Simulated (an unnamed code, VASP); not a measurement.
**One calculation of Bi, two programs**

```
Bi
1.0
     3.50126    0.00000    0.00000
    -1.75063    3.03218    0.00000
     0.00000    0.00000   11.75436
Bi
4
Cartesian
  0.0000 0.0000 0.0000
  0.0000 0.0000 5.8772
  0.0000 2.0215 8.8158
  1.7506 1.0107 2.9386
```

Alike in both runs: functional r2SCAN; k mesh 15 × 15 × 4; occupations gaussian, width 0.1 eV; no spin polarisation.

The unnamed code relaxed the structure, and its values are those at the end. VASP's run is a single point on that final structure, the one shown.

```csv
,VASP,unnamed code
version,VASP 6.6.1,unnamed code
potentials or method,"VASP PAW PBE potentials, release 64 (Bi_d)","scalar-relativistic, plane waves, PAW"
plane-wave cutoff (eV),520,500
valence electrons in the cell,60,60
```

```tsv
	VASP	unnamed code	unnamed code less VASP
gap on the k mesh at the Fermi level (eV)	none	none	-
pressure (GPa)	0.0	0.0	+0.02
```

VASP's potentials were made for PBE, not for r2SCAN. A gap of «none» marks a metal or a gap that the smearing closes.

Neither program's run includes spin-orbit coupling.
